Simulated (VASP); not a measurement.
# SiO2 (P4_2/nmc) in VASP: notebook

The runs below take SiO2 through single point, relaxation of cell and atoms, with PBE.

Program: VASP 6.6.1. These are calculated values, not measurements. Logs are shortened: lines on timing, memory, paths and dates and some standing lists are left out, and cuts for length are marked.

**1. The cell of the first run**

The structure is tetragonal, space group P4_2/nmc (No. 137). The conventional cell has a = 2.839 Å, b = 2.839 Å, c = 9.211 Å, α = 90.00°, β = 90.00°, γ = 90.00°. Si (site symmetry -4m2) has 4 O at 1.66 Å within 2.2 Å. O (site symmetry 2mm) has 2 Si at 1.66 Å within 2.2 Å.

**2. Single point, PBE**

INCAR

```
PREC = Accurate ; ENCUT = 520
EDIFF = 1E-6 ; ISMEAR = 0
SIGMA = 0.1 ; LREAL = F
LASPH = T ; NELM = 80
ALGO = Normal ; ISIF = 2
LWAVE = F ; LCHARG = F
GGA = PE ; NBANDS = 25
```

KPOINTS

```
Automatic mesh
0
Gamma
  6 6 4
```

POSCAR

```
SiO2
1.0
    2.8388464357      0.0000000000      0.0000000000
    0.0000000000      2.8388464357      0.0000000000
    0.0000000000      0.0000000000      9.2109043811
Si O
2 4
Direct
    0.5000000000      0.5000000000      0.5000000000
    0.0000000000      0.0000000000      0.0000000000
    0.0000000000      0.5000000000      0.5928221197
    0.5000000000      0.0000000000      0.9071778803
    0.5000000000      0.0000000000      0.4071778803
    0.0000000000      0.5000000000      0.0928221197
```

Potentials or basis: VASP PAW PBE potentials, release 64 (Si, O).

The run is started by

```sh
> cat potpaw_PBE.64/Si/POTCAR potpaw_PBE.64/O/POTCAR > POTCAR
> mpirun -np 1 vasp_std > vasp.out
```

OUTCAR:

```text
PREC = Accurate
   ENCUT = 520
   EDIFF = 1E-6
   ISMEAR = 0
   LREAL = F
   LASPH = T
   NELM = 80
   ISIF = 2
   GGA = PE

 ion  position               nearest neighbor table
   1  0.500  0.500  0.500-   3 1.66   5 1.66   5 1.66   3 1.66
   2  0.000  0.000  0.000-   4 1.66   6 1.66   6 1.66   4 1.66
   3  0.000  0.500  0.593-   1 1.66   1 1.66
   4  0.500  0.000  0.907-   2 1.66   2 1.66
   5  0.500  0.000  0.407-   1 1.66   1 1.66
   6  0.000  0.500  0.093-   2 1.66   2 1.66

  LATTYP: Found a simple tetragonal cell.
 ALAT       =     2.8388464357
 C/A-ratio  =     3.2445940947

  Lattice vectors:

 A1 = (   2.8388464357,   0.0000000000,   0.0000000000)
 A2 = (   0.0000000000,   2.8388464357,   0.0000000000)
 A3 = (   0.0000000000,   0.0000000000,   9.2109043811)

Analysis of symmetry for initial positions (statically):
=====================================================================
 Subroutine PRICEL returns:
 Original cell was already a primitive cell.

 Routine SETGRP: Setting up the symmetry group for a
 simple tetragonal supercell.

 Subroutine GETGRP returns: Found 16 space group operations
 (whereof  8 operations were pure point group operations)
 out of a pool of 16 trial point group operations.

The static configuration has the point symmetry D_2d.
 The point group associated with its full space group is D_4h.

Analysis of symmetry for dynamics (positions and initial velocities):
=====================================================================
 Subroutine PRICEL returns:
 Original cell was already a primitive cell.

 Routine SETGRP: Setting up the symmetry group for a
 simple tetragonal supercell.

 Subroutine GETGRP returns: Found 16 space group operations
 (whereof  8 operations were pure point group operations)
 out of a pool of 16 trial point group operations.

The dynamic configuration has the point symmetry D_2d.
 The point group associated with its full space group is D_4h.

 Subroutine INISYM returns: Found 16 space group operations
 (whereof  8 operations are pure point group operations),
 and found     1 'primitive' translations

----------------------------------------------------------------------------------------

                                     Primitive cell

  volume of cell :      74.2311

[... 92 lines left out ...]
   LSORBIT =      F    spin-orbit coupling
   LASPH  =      T    aspherical Exc in radial PAW
   ENCUT  =  520.0 eV  38.22 Ry    6.18 a.u.   5.28  5.28 17.13*2*pi/ulx,y,z
   NELM   =     80;   NELMIN=  2; NELMDL= -5     # of ELM steps
   EDIFF  = 0.1E-05   stopping-criterion for ELM
   LREAL  =      F    real-space projection
   EDIFFG = 0.1E-04   stopping-criterion for IOM
   NSW    =      0    number of steps for IOM
   IBRION =     -1    ionic relax: 0-MD 1-quasi-New 2-CG
   NFREE  =      0    steps in history (QN), initial steepest desc. (CG)
   ISIF   =      2    stress and relaxation
   ISYM   =      2    0-nonsym 1-usesym 2-fastsym
   POTIM  = 0.5000    time-step for ionic-motion
   TEBEG  =    0.0;   TEEND  =   0.0 temperature during run
   PSTRESS=    0.0 pullay stress
   NELECT =      32.0000    total number of electrons
   NUPDOWN=      -1.0000    fix difference up-down
   EMIN   =  10.00;   EMAX   =-10.00  energy-range for DOS
   EFERMI =   0.00;   METHOD = LEGACY
   ISMEAR =     0;   SIGMA  =   0.10  broadening in eV -4-tet -1-fermi 0-gaus
   EFERMI_NEDOS =   21; number of points for ismear=-14 and -15
   IALGO  =     38    algorithm
   IMIX   =      4    mixing-type and parameters
     AMIX     =   0.40;   BMIX     =  1.00
     AMIX_MAG =   1.60;   BMIX_MAG =  1.00
  volume/ion in A,a.u.               =      12.37        83.49
  Fermi-wavevector in a.u.,A,eV,Ry     =   1.236696  2.337016 20.808966  1.529416
  Thomas-Fermi vector in A             =   2.371293
   LORBIT       =      0    0 simple, 1 ext, 2 COOP (PROOUT), +10 PAW based schemes
   GGA     = PE    functional components
   LHFCALC =     F    Hartree Fock is set to
   AEXX    =    0.0000 exact exchange contribution
   IVDW    =     0    specifies the selected vdW correction
   LEPSILON=     F    determine dielectric tensor
   LRPA    =     F    only Hartree local field effects (RPA)
 non-spin polarized calculation
 Gauss-broadening in eV      SIGMA  =   0.10
  energy-cutoff  :      520.00
  volume of cell :       74.23
 maximum number of plane-waves:      2032
 NGX is ok and might be reduce to    24

 number of electron      32.0000021 magnetization

 Free energy of the ion-electron system (eV)
  ---------------------------------------------------
  ext. energy  EPLUGINS =         0.00000000
  ---------------------------------------------------
  free energy    TOTEN  =       -45.94015523 eV

  energy without entropy =      -45.94015523  energy(sigma->0) =      -45.94015523

 E-fermi :   1.7147     XC(G=0):  -9.3563

 val. band max:        1.2670642037   @ k =   0.3333   0.1667   0.0000
 cond. band min:       6.3095122015   @ k =   0.0000   0.0000   0.0000
 fundamental gap:      5.0424479978
 Fermi energy:         1.7147278131

 k-point     1 :       0.0000    0.0000    0.0000
  band No.  band energies     occupation
      1     -18.3203      2.00000
      2     -18.2691      2.00000
      3     -15.8098      2.00000
      4     -15.7252      2.00000
      5      -2.8444      2.00000
      6      -2.8444      2.00000
[... 661 lines left out ...]
     24      14.3909      0.00000
     25      14.4892      0.00000

 [... further k-points ...]
[... 5 lines left out ...]
  --------------------------------------------------------------------------------------
  -------------------------------------------------------------------------------------
  Total        0.2122924      0.2122924      0.1003169      0.0000000      0.0000000     -0.0000000
  in kB        4.5820410      4.5820410      2.1652019      0.0000000      0.0000000     -0.0000000
  external PRESSURE =       3.7764280 kB  Pullay stress =       0.0000000 kB

 VOLUME and BASIS-vectors are now :
 -----------------------------------------------------------------------------
  energy-cutoff  :      520.00
  volume of cell :       74.23
      direct lattice vectors                 reciprocal lattice vectors
     2.838846436  0.000000000  0.000000000     0.352255757  0.000000000  0.000000000
     0.000000000  2.838846436  0.000000000     0.000000000  0.352255757  0.000000000
     0.000000000  0.000000000  9.210904381     0.000000000  0.000000000  0.108566972

 POSITION                                       TOTAL-FORCE (eV/Angst)
 -----------------------------------------------------------------------------------
      1.41942      1.41942      4.60545        -0.000000      0.000000      0.000000
      0.00000      0.00000      0.00000         0.000000     -0.000000      0.000000
      0.00000      1.41942      5.46043        -0.000000     -0.000000      0.022295
      1.41942      0.00000      8.35593         0.000000      0.000000     -0.022295
      1.41942      0.00000      3.75048         0.000000     -0.000000     -0.022295
      0.00000      1.41942      0.85498         0.000000     -0.000000      0.022295
 -----------------------------------------------------------------------------------
    total drift:                                0.000000      0.000000      0.000000

  FREE ENERGIE OF THE ION-ELECTRON SYSTEM (eV)
  ---------------------------------------------------
  free  energy   TOTEN  =       -45.9401552273 eV

  energy  without entropy=      -45.9401552273  energy(sigma->0) =      -45.94015523
```

OSZICAR:

```text
N       E                     dE             d eps       ncg     rms          rms(c)
DAV:   1     0.161063804637E+03    0.16106E+03   -0.16617E+04  1500   0.116E+03
DAV:   2    -0.417325903850E+02   -0.20280E+03   -0.19379E+03  1947   0.274E+02
DAV:   3    -0.516517656362E+02   -0.99192E+01   -0.98736E+01  1959   0.610E+01
DAV:   4    -0.517430712159E+02   -0.91306E-01   -0.91266E-01  1807   0.663E+00
DAV:   5    -0.517441655147E+02   -0.10943E-02   -0.10942E-02  2006   0.710E-01    0.190E+01
DAV:   6    -0.459387272179E+02    0.58054E+01   -0.17776E+01  1760   0.272E+01    0.936E+00
DAV:   7    -0.459403749477E+02   -0.16477E-02   -0.66758E-01  1810   0.478E+00    0.334E+00
DAV:   8    -0.459325405955E+02    0.78344E-02   -0.31264E-02  1949   0.151E+00    0.144E+00
DAV:   9    -0.459392061420E+02   -0.66655E-02   -0.18770E-02  1788   0.112E+00    0.217E-01
DAV:  10    -0.459400936119E+02   -0.88747E-03   -0.17903E-03  1916   0.272E-01    0.762E-02
DAV:  11    -0.459401440227E+02   -0.50411E-04   -0.20852E-04  1836   0.108E-01    0.110E-02
DAV:  12    -0.459401537644E+02   -0.97417E-05   -0.15367E-05  1907   0.253E-02    0.728E-03
DAV:  13    -0.459401550881E+02   -0.13238E-05   -0.23210E-06  1679   0.101E-02    0.355E-03
DAV:  14    -0.459401552273E+02   -0.13919E-06   -0.88981E-07  1280   0.629E-03
   1 F= -.45940155E+02 E0= -.45940155E+02  d E =-.205429E-10
```

stdout:

```text
POSCAR found type information on POSCAR SiO
 POSCAR found :  2 types and       6 ions
 scaLAPACK will be used
 LDA part: xc-table for (Slater+PW92), standard interpolation
 POSCAR, INCAR and KPOINTS ok, starting setup
 FFT: planning ... GRIDC
 FFT: planning ... GRID_SOFT
 FFT: planning ... GRID
 WAVECAR not read
 entering main loop
```

It took 57 s on 1 thread of Intel Xeon 6975P-C (Granite Rapids), shared host; peak memory 0.2 GiB.

Results:

```
Free energy            : -45.9402 eV
Pressure               : 0.4 GPa
Largest force          : 0.022 eV/Å
Band gap on the k mesh : 5.04 eV (least direct gap 5.31 eV)
```

Forces in eV/Å, atoms in the order of the input:
```
Si   0.000  0.000  0.000
Si   0.000  0.000  0.000
O    0.000  0.000  0.022
O    0.000  0.000 -0.022
O    0.000  0.000 -0.022
O    0.000  0.000  0.022
```

Stress tensor (GPa, compression positive):
```
0.46 0.00 0.00
0.00 0.46 0.00
0.00 0.00 0.22
```

Levels at points of the mesh, in eV from the valence-band top:
```csv
k point,band 14,band 15,band 16,band 17,band 18,band 19
"(0.00, 0.00, 0.00)",-0.33,-0.27,-0.27,5.04,6.19,6.84
"(0.50, 0.00, 0.00)",-0.60,-0.14,-0.14,8.07,8.07,10.35
"(0.50, 0.50, 0.00)",-2.04,-0.55,-0.55,7.56,7.56,8.25
"(0.00, 0.00, 0.50)",-0.33,-0.28,-0.28,5.57,5.57,6.98
"(0.50, 0.00, 0.50)",-0.62,-0.14,-0.14,8.08,8.08,10.45
"(0.50, 0.50, 0.50)",-2.10,-0.55,-0.55,7.89,7.89,7.89
```

A k mesh can miss the band edges.

**3. Single point, PBE**

This run uses another cell than the first one, of 12.75 Å³/atom.

INCAR

```
SYSTEM = SiO2
PREC = Accurate
ENCUT = 520
EDIFF = 1E-6
ISMEAR = 0
SIGMA = 0.02
LREAL = .FALSE.
LASPH = .TRUE.
NELM = 80
ALGO = Normal
ISIF = 2
LWAVE = .FALSE.
LCHARG = .FALSE.
GGA = PE
NBANDS = 25
```

KPOINTS

```
Automatic mesh
0
G
  8 8 4
  0 0 0
```

POSCAR

```
SiO2
1.0
    2.8368920431      0.0000000000      0.0000000000
    0.0000000000      2.8368920431      0.0000000000
    0.0000000000      0.0000000000      9.5047176641
Si O
2 4
Direct
    0.5000000000      0.5000000000      0.5000000000
    0.0000000000      0.0000000000      0.0000000000
    0.0000000000      0.5000000000      0.5901414260
    0.5000000000      0.0000000000      0.9098585740
    0.5000000000      0.0000000000      0.4098585740
    0.0000000000      0.5000000000      0.0901414260
```

Potentials or basis: VASP PAW PBE potentials, release 64 (Si, O).

The run is started by

```sh
> cat potpaw_PBE.64/Si/POTCAR potpaw_PBE.64/O/POTCAR > POTCAR
> mpirun -np 1 vasp_std > vasp.out
```

Run time: 74 s. Hardware: 1 thread of Intel Xeon 6975P-C (Granite Rapids), shared host; peak memory 0.21 GiB.

It converged, with:

```yaml
Free_energy: -45.9427 eV
Pressure: 0.3 GPa
Largest_force: 0.018 eV/Å
Band_gap_on_the_k_mesh: 5.03 eV (least direct gap 5.33 eV)
```

Forces in eV/Å, atoms in the order of the input:
```
Si   0.000  0.000  0.000
Si   0.000  0.000  0.000
O    0.000  0.000  0.018
O    0.000  0.000 -0.018
O    0.000  0.000 -0.018
O    0.000  0.000  0.018
```

Stress tensor (GPa, compression positive):
```
 0.45  0.00  0.00
 0.00  0.45  0.00
 0.00  0.00 -0.01
```

Levels at points of the mesh, in eV from the valence-band top:
```tsv
k point	band 12	band 13	band 14	band 15	band 16	band 17	band 18	band 19	band 20	band 21
(0.00, 0.00, 0.00)	-1.79	-0.35	-0.35	-0.30	-0.30	5.03	6.09	6.85	7.04	10.89
(0.50, 0.00, 0.00)	-1.68	-0.64	-0.64	-0.16	-0.16	8.06	8.06	10.32	10.32	11.36
(0.50, 0.50, 0.00)	-2.17	-2.08	-2.08	-0.58	-0.58	7.58	7.58	8.15	8.15	12.75
(0.00, 0.00, 0.50)	-2.08	-0.34	-0.34	-0.31	-0.31	5.51	5.51	6.95	6.95	11.43
(0.50, 0.00, 0.50)	-1.66	-0.65	-0.65	-0.16	-0.16	8.07	8.07	10.41	10.41	11.08
(0.50, 0.50, 0.50)	-2.12	-2.12	-2.12	-0.58	-0.58	7.85	7.85	7.85	7.85	12.78
```

A k mesh can miss the band edges.

**4. Relaxation of cell and atoms, PBE**

This run uses another cell than the first one, of 7.34 Å³/atom.

INCAR

```
ALGO     = Normal         # electronic algorithm
EDIFF    = 1E-6           # SCF threshold, eV
EDIFFG   = -0.05          # ionic threshold
ENCUT    = 600            # plane-wave cutoff, eV
GGA      = PE             # functional
IBRION   = 2              # ionic algorithm
ISIF     = 3              # what is computed and relaxed
ISMEAR   = 0              # smearing method
LASPH    = True           # aspherical terms in the spheres
LCHARG   = False          # write CHGCAR
LREAL    = False          # projectors in reciprocal space
LWAVE    = False          # write WAVECAR
NELM     = 80             # most SCF steps
NSW      = 80             # ionic steps
PREC     = Accurate       # precision mode
SIGMA    = 0.1            # smearing width, eV
```

KPOINTS

```
k-points
0
Gamma
  6 6 4
```

POSCAR

```
SiO2
1.0
    3.1125226210      0.0000000000      0.0000000000
    0.0000000000      3.1125226210      0.0000000000
    0.0000000000      0.0000000000      4.5457356434
Si O
2 4
Direct
    0.5000000000      0.5000000000      0.5000000000
    0.0000000000      0.0000000000      0.0000000000
    0.0000000000      0.5000000000      0.6932521125
    0.5000000000      0.0000000000      0.8067478875
    0.5000000000      0.0000000000      0.3067478875
    0.0000000000      0.5000000000      0.1932521125
```

The run is started by

```sh
> cat potpaw_PBE.64/Si/POTCAR potpaw_PBE.64/O/POTCAR > POTCAR
> mpirun -np 1 vasp_std > vasp.out
```

Run time: 4.6 min. Hardware: 1 thread of Intel Xeon 6975P-C (Granite Rapids), shared host; peak memory 0.18 GiB.

It converged, with:

```
Free energy                           : -44.9260 eV
Relaxed volume                        : 9.13 Å³/atom
Relaxed cell                          : a = 2.984 Å, b = 2.984 Å, c = 6.149 Å, α = 90.00°, β = 90.00°, γ = 90.00°
Space group after relaxing (to 0.1 Å) : P4_2/nmc (No. 137)
Energy gained by relaxing             : 559.5 meV/atom
Ionic steps                           : 14
Pressure after relaxing               : 0.2 GPa
Band gap on the k mesh                : 4.74 eV (least direct gap 5.01 eV)
```

Forces in eV/Å, atoms in the order of the input:
```
Si   0.000  0.000  0.000
Si   0.000  0.000  0.000
O    0.000  0.000 -0.003
O    0.000  0.000  0.003
O    0.000  0.000  0.003
O    0.000  0.000 -0.003
```

Stress tensor (GPa, compression positive):
```
0.04 0.00 0.00
0.00 0.04 0.00
0.00 0.00 0.66
```

The path:
| step | energy change (eV) | largest force (eV/Å) | pressure (GPa) | volume (Å³) |
| --- | --- | --- | --- | --- |
| 1 | 0.0000 | 2.3253 | 25.29 | 44.04 |
| 2 | -1.3704 | 1.9323 | -17.30 | 51.77 |
| 3 | -1.4009 | 1.8652 | -21.36 | 53.07 |
| 4 | -2.6365 | 1.0051 | -9.02 | 52.03 |
| 5 | -3.0464 | 0.2632 | 8.42 | 51.09 |
| 6 | -3.0460 | 0.4038 | 10.27 | 51.00 |
| 7 | -3.2277 | 0.6631 | 5.87 | 53.57 |
| 8 | -3.2463 | 0.8595 | 3.77 | 55.11 |
| 9 | -3.3027 | 0.0057 | -6.96 | 56.51 |
| 10 | -3.3085 | 0.1999 | -4.63 | 56.18 |
| 11 | -3.3546 | 0.0110 | -1.31 | 55.10 |
| 12 | -3.3564 | 0.0670 | -0.52 | 54.85 |
| 13 | -3.3567 | 0.0401 | 0.75 | 54.72 |
| 14 | -3.3569 | 0.0030 | 0.24 | 54.77 |

Final structure:
```
Si O
1.0
     2.98429    0.00000    0.00000
     0.00000    2.98429    0.00000
     0.00000    0.00000    6.14948
Si O
2 4
Direct
  0.50000 0.50000 0.50000
  0.00000 0.00000 0.00000
  0.00000 0.50000 0.62008
  0.50000 0.00000 0.87992
  0.50000 0.00000 0.37992
  0.00000 0.50000 0.12008
```

Levels at points of the mesh, in eV from the valence-band top:
```
           k point  band 12  band 13  band 14  band 15  band 16  band 17  band 18  band 19  band 20
(0.00, 0.00, 0.00)    -1.57    -1.57    -0.54    -0.27    -0.27     4.74     5.50     6.35     8.89
(0.50, 0.00, 0.00)    -1.98    -1.05    -1.05    -0.48    -0.48     6.49     6.49     9.92     9.92
(0.50, 0.50, 0.00)    -3.82    -1.71    -1.71    -0.48    -0.48     7.50     7.50    11.20    11.20
(0.00, 0.00, 0.50)    -1.99    -1.44    -1.44    -0.35    -0.35     5.77     5.77     7.32     7.32
(0.50, 0.00, 0.50)    -1.85    -1.06    -1.06    -0.57    -0.57     6.73     6.73    10.49    10.49
(0.50, 0.50, 0.50)    -2.88    -2.88    -2.88    -0.66    -0.66     9.51     9.51     9.51     9.51
```

Caveat: the volume moved by over 15 % at a fixed basis, so the end points are rough. A k mesh can miss the band edges.

**5. The runs side by side**

| task | cell | k mesh | cutoff (eV) | smearing | gap on the mesh (eV) | pressure (GPa) | largest force (eV/Å) |
| --- | --- | --- | --- | --- | --- | --- | --- |
| single point | a = 2.839, b = 2.839, c = 9.211 Å, 6 atoms, atomic positions A | 6 × 6 × 4 | 520 | gaussian 0.1 eV | 5.04 | 0.4 | 0.02 |
| single point | a = 2.837, b = 2.837, c = 9.505 Å, 6 atoms, atomic positions B | 8 × 8 × 4 | 520 | gaussian 0.02 eV | 5.03 | 0.3 | 0.02 |
| relaxation of cell and atoms | relaxed from a = 3.113, b = 3.113, c = 4.546 Å, 6 atoms, atomic positions C | 6 × 6 × 4 | 600 | gaussian 0.1 eV | 4.74 | 0.2 | - |

Alike in all rows: level PBE; potentials or basis VASP PAW PBE potentials, release 64 (Si, O); no spin polarisation.

Caveats: the volume moved by over 15 % at a fixed basis, so the end points are rough (at least some runs).

Total energies depend on the potentials used, so only differences within one code and one set of settings carry meaning.
